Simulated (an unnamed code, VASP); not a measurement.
Te: VASP beside the unnamed code

```
Te
1.0
     0.00000    3.52883    3.52883
     3.52883    0.00000    3.52883
     3.52883    3.52883    0.00000
Te
2
Direct
  0.87500 0.87500 0.87500
  0.12500 0.12500 0.12500
```

Alike in both runs: functional PBEsol; k mesh 10 × 10 × 10; occupations fermi-dirac, width 0.1 eV; no spin polarisation.

The unnamed code relaxed the structure, and its values are those at the end. VASP's run is a single point on that final structure, the one shown.

|  | VASP | unnamed code |
| --- | --- | --- |
| version | VASP 6.6.1 | unnamed code |
| potentials or method | VASP PAW PBE potentials, release 64 (Te) | PAW with the unnamed code's default frozen-core files, scalar-relativistic |
| plane-wave cutoff (eV) | 520 | 420 |
| valence electrons in the cell | 12 | 32 |

```tsv
	VASP	unnamed code	unnamed code less VASP
pressure (GPa)	0.1	0.0	-0.03
```

VASP's potentials were made for PBE, not for PBEsol. VASP's potentials hold 12 valence electrons a cell and the unnamed code's 32, so a difference there can come from the potentials and not from the codes.

Spin-orbit coupling is off throughout.

Time and hardware:

- unnamed code: 19 s of wall time on 1 thread of an Arm Neoverse V1, started by `dft run input.yaml --threads 1 --pin off --max-ram 2048MiB --backend cpu --events-out ev --progress --plain --runs-dir out`.

Each run was timed once on a shared host, so it is rough. The unnamed code's time covers its whole relaxation, of 5 steps. The unnamed code was a development build. These times show the scale of the cost.
